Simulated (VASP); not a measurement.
# Zr (P6_3/mmc) in VASP: vibrations by perturbation theory with PBEsol

Aim: the vibrations by perturbation theory of Zr with PBEsol.

Everything below comes from runs of VASP 6.6.1. Logs are shortened: lines on timing, memory, paths and dates and some standing lists are left out, and cuts for length are marked.

### Step 1. The cell of the first run

Symmetry: P6_3/mmc, No. 194, hexagonal system. The conventional cell has a = 3.180 Å, b = 3.180 Å, c = 5.137 Å, α = 90.00°, β = 90.00°, γ = 120.00°. Within 4.2 Å of Zr (site symmetry -6m2) lie 12 Zr at 3.16 to 3.18 Å.

### Step 2. Vibrations by perturbation theory, PBEsol

Input file INCAR:

```
SYSTEM = Zr
PREC = Accurate
ENCUT = 520
EDIFF = 1E-8
ISMEAR = -1
SIGMA = 0.15
LREAL = .FALSE.
LASPH = .TRUE.
NELM = 80
ALGO = Normal
ISIF = 2
LWAVE = .FALSE.
LCHARG = .FALSE.
GGA = PS
IBRION = 8
NSW = 1
```

Input file KPOINTS:

```
regular mesh
0
G
  15 15 8
  0 0 0
```

Input file POSCAR:

```
Zr
1.0
    3.1801630733      0.0000000000      0.0000000000
   -1.5900815366      2.7541020096      0.0000000000
    0.0000000000      0.0000000000      5.1370533401
Zr
2
Direct
    0.3333333333      0.6666666667      0.2500000000
    0.6666666667      0.3333333333      0.7500000000
```

Potentials or basis: VASP PAW PBE potentials, release 64 (Zr_sv).

On the command line:

```sh
> cat potpaw_PBE.64/Zr_sv/POTCAR > POTCAR
> mpirun -np 1 vasp_std > vasp.out
```

OUTCAR:

```text
SYSTEM = Zr
   PREC = Accurate
   ENCUT = 520
   EDIFF = 1E-8
   ISMEAR = -1
   LREAL = .FALSE.
   LASPH = .TRUE.
   NELM = 80
   ISIF = 2
   GGA = PS
   IBRION = 8
   NSW = 1

 ion  position               nearest neighbor table
   1  0.333  0.667  0.250-   2 3.16   2 3.16   2 3.16   2 3.16   2 3.16   2 3.16
   2  0.667  0.333  0.750-   1 3.16   1 3.16   1 3.16   1 3.16   1 3.16   1 3.16

  LATTYP: Found a hexagonal cell.
 ALAT       =     3.1801630733
 C/A-ratio  =     1.6153427424

  Lattice vectors:

 A1 = (   3.1801630733,   0.0000000000,   0.0000000000)
 A2 = (  -1.5900815366,   2.7541020096,   0.0000000000)
 A3 = (   0.0000000000,   0.0000000000,   5.1370533401)

Analysis of symmetry for initial positions (statically):
=====================================================================
 Subroutine PRICEL returns:
 Original cell was already a primitive cell.

 Routine SETGRP: Setting up the symmetry group for a
 hexagonal supercell.

 Subroutine GETGRP returns: Found 24 space group operations
 (whereof 12 operations were pure point group operations)
 out of a pool of 24 trial point group operations.

The static configuration has the point symmetry D_3d.
 The point group associated with its full space group is D_6h.

Analysis of symmetry for dynamics (positions and initial velocities):
=====================================================================
 Subroutine PRICEL returns:
 Original cell was already a primitive cell.

 Routine SETGRP: Setting up the symmetry group for a
 hexagonal supercell.

 Subroutine GETGRP returns: Found 24 space group operations
 (whereof 12 operations were pure point group operations)
 out of a pool of 24 trial point group operations.

The dynamic configuration has the point symmetry D_3d.
 The point group associated with its full space group is D_6h.

 Subroutine INISYM returns: Found 24 space group operations
 (whereof 12 operations are pure point group operations),
 and found     1 'primitive' translations

----------------------------------------------------------------------------------------

                                     Primitive cell

  volume of cell :      44.9928

  direct lattice vectors                    reciprocal lattice vectors
     3.180163073  0.000000000  0.000000000     0.314449284  0.181547379  0.000000000
    -1.590081537  2.754102010  0.000000000     0.000000000  0.363094757  0.000000000
     0.000000000  0.000000000  5.137053340     0.000000000  0.000000000  0.194664126

  length of vectors
     3.180163073  3.180163073  5.137053340     0.363094757  0.363094757  0.194664126

  position of ions in fractional coordinates (direct lattice)
     0.333333333  0.666666667  0.250000000
     0.666666667  0.333333333  0.750000000

  ion indices of the primitive-cell ions
   primitive index   ion index
                 1           1
                 2           2

----------------------------------------------------------------------------------------

 KPOINTS: regular mesh

Automatic generation of k-mesh.
 Grid dimensions read from file:
 generate k-points for:   15   15    8

 Generating k-lattice:

  Cartesian coordinates                     Fractional coordinates (reciprocal lattice)
     0.020963286  0.012103159  0.000000000     0.066666667  0.000000000  0.000000000
     0.000000000  0.024206317  0.000000000     0.000000000  0.066666667  0.000000000
     0.000000000  0.000000000  0.024333016     0.000000000  0.000000000  0.125000000
[... 85 lines left out ...]
   IVDW    =     0    specifies the selected vdW correction
   LEPSILON=     F    determine dielectric tensor
   LRPA    =     F    only Hartree local field effects (RPA)
 non-spin polarized calculation
  energy-cutoff  :      520.00
  volume of cell :       44.99
 maximum number of plane-waves:      1234
 NGX is ok and might be reduce to    24

--------------------------------------- Ionic step        1  -------------------------------------------

 number of electron      24.0000000 magnetization

 Free energy of the ion-electron system (eV)
  ---------------------------------------------------
  ext. energy  EPLUGINS =         0.00000000
  ---------------------------------------------------
  free energy    TOTEN  =       -18.24092591 eV

  energy without entropy =      -18.07529604  energy(sigma->0) =      -18.15811098

 E-fermi :   9.1902     XC(G=0): -11.3591

 val. band max:        9.1636061551   @ k =   0.3333   0.2667   0.3750
 cond. band min:       9.2134667217   @ k =   0.2667   0.2667   0.5000
 fundamental gap:      0.0498605666
 Fermi energy:         9.1901639096

 k-point     1 :       0.0000    0.0000    0.0000
  band No.  band energies     occupation
      1     -39.4062      2.00000
      2     -39.2355      2.00000
      3     -18.0033      2.00000
      4     -17.0346      2.00000
      5     -17.0346      2.00000
      6     -16.8984      2.00000
[... 433 lines left out ...]
      3     -17.7661      2.00000
      4     -17.5871      2.00000
      5     -17.4429      2.00000
      6     -17.4283      2.00000
[... 8 lines left out ...]
     15      10.8712      0.00003
     16      13.5900      0.00000

 [... further k-points ...]
[... 5 lines left out ...]
  --------------------------------------------------------------------------------------
  -------------------------------------------------------------------------------------
  Total        0.0153115      0.0153115      0.0167201      0.0000000     -0.0000000      0.0000000
  in kB        0.5452346      0.5452346      0.5953955      0.0000000     -0.0000000      0.0000000
  external PRESSURE =       0.5619549 kB  Pullay stress =       0.0000000 kB

 VOLUME and BASIS-vectors are now :
 -----------------------------------------------------------------------------
  energy-cutoff  :      520.00
  volume of cell :       44.99
      direct lattice vectors                 reciprocal lattice vectors
     3.180163073  0.000000000  0.000000000     0.314449284  0.181547379  0.000000000
    -1.590081537  2.754102010  0.000000000     0.000000000  0.363094757  0.000000000
     0.000000000  0.000000000  5.137053340     0.000000000  0.000000000  0.194664126

 POSITION                                       TOTAL-FORCE (eV/Angst)
 -----------------------------------------------------------------------------------
     -0.00000      1.83607      1.28426         0.000000     -0.000000      0.000000
      1.59008      0.91803      3.85279        -0.000000      0.000000      0.000000
 -----------------------------------------------------------------------------------
    total drift:                               -0.000000      0.000000     -0.000000

  FREE ENERGIE OF THE ION-ELECTRON SYSTEM (eV)
  ---------------------------------------------------
  free  energy   TOTEN  =       -18.2409259147 eV

  energy  without entropy=      -18.0752960364  energy(sigma->0) =      -18.15811098

[... ionic steps 2 to 3 ...]

--------------------------------------- Ionic step        4  -------------------------------------------

------------------------ aborting loop because EDIFF is reached ----------------------------------------

[... ionic steps 5 to 5 ...]

--------------------------------------- Ionic step        6  -------------------------------------------

 Free energy of the ion-electron system (eV)
  ---------------------------------------------------
  ---------------------------------------------------
  free energy    TOTEN  =        -0.75068557 eV

  energy without entropy =       -0.75068557

------------------------ aborting loop because EDIFF is reached ----------------------------------------

 INTERNAL STRAIN TENSOR  FOR ION    1  DIRECTION 3   (eV/Angst):
 -----------------------------------------------------------------------------
    -0.06338 -0.00000 -0.00000
    -0.00000 -0.06338  0.00000
     0.00000 -0.00000  0.13274

 INTERNAL STRAIN TENSOR FOR ION    2 for displacements in x,y,z  (eV/Angst):
          X           Y           Z          XY          YZ          ZX
  --------------------------------------------------------------------------------
  x     0.00000    -0.00000     0.00000     1.42218     0.00000     0.00000
  y     1.42218    -1.42218     0.00000    -0.00000     0.00000     0.00000
  z    -0.00000     0.00000     0.00000    -0.00000     0.00000    -0.00000

 SECOND DERIVATIVES (NOT SYMMETRIZED)
 ------------------------------------
               1X          1Y          1Z          2X          2Y          2Z
  1X    -0.545599   -0.000000    0.000000    0.545599    0.000000    0.000000
  1Y    -0.000000   -0.545599    0.000000    0.000000    0.545599    0.000000
  1Z    -0.000000    0.000000   -4.637774    0.000000    0.000000    4.637774
  2X     0.545599    0.000000    0.000000   -0.545599   -0.000000    0.000000
  2Y     0.000000    0.545599    0.000000   -0.000000   -0.545599    0.000000
  2Z     0.000000    0.000000    4.637774   -0.000000    0.000000   -4.637774

 Eigenvectors and eigenvalues of the dynamical matrix
 ----------------------------------------------------

   1 f  =    4.985009 THz    31.321737 2PiTHz  166.282009 cm-1    20.616332 meV
             X         Y         Z           dx          dy          dz
     -0.000000  1.836068  1.284263    -0.000000    0.000000   -0.707107
      1.590082  0.918034  3.852790     0.000000    0.000000    0.707107
[... 11 lines left out ...]
   4 f  =    0.000000 THz     0.000000 2PiTHz    0.000000 cm-1     0.000000 meV
             X         Y         Z           dx          dy          dz
     -0.000000  1.836068  1.284263     0.000000    0.000000    0.707107
      1.590082  0.918034  3.852790    -0.000000    0.000000    0.707107

   5 f/i=    0.000000 THz     0.000000 2PiTHz    0.000001 cm-1     0.000000 meV
             X         Y         Z           dx          dy          dz
     -0.000000  1.836068  1.284263    -0.154661   -0.689985   -0.000000
      1.590082  0.918034  3.852790    -0.154661   -0.689985    0.000000

   6 f/i=    0.000000 THz     0.000000 2PiTHz    0.000001 cm-1     0.000000 meV
             X         Y         Z           dx          dy          dz
     -0.000000  1.836068  1.284263    -0.689985    0.154661   -0.000000
      1.590082  0.918034  3.852790    -0.689985    0.154661    0.000000

--------------------------------------------------------------------------------------------------------

 ELASTIC MODULI CONTR FROM IONIC RELAXATION (kBar)
 Direction    XX          YY          ZZ          XY          YZ          ZX
 --------------------------------------------------------------------------------
 XX        -132.0095    132.0095     -0.0000     -0.0000      0.0000     -0.0000
 YY         132.0095   -132.0095      0.0000     -0.0000      0.0000     -0.0000
 ZZ          -0.0000      0.0000     -0.0000      0.0000      0.0000      0.0000
 XY          -0.0000     -0.0000      0.0000   -132.0095      0.0000     -0.0000
 YZ           0.0000      0.0000      0.0000      0.0000      0.0000      0.0000
 ZX          -0.0000     -0.0000      0.0000     -0.0000      0.0000     -0.0000
 --------------------------------------------------------------------------------
```

Wall time 15 min (1 thread of Intel Xeon Platinum 8488C (Sapphire Rapids), shared host); peak memory 0.8 GiB.

Results:

* Highest phonon frequency at Γ: 166 cm⁻¹

Phonon frequencies in cm⁻¹ (negative: imaginary):
| q point | frequencies |
| --- | --- |
| (0.000, 0.000, 0.000) | 0 0 0 57 57 166 |

Caveat: the PAW data sets were made with another functional, which shifts forces and pressure a little.
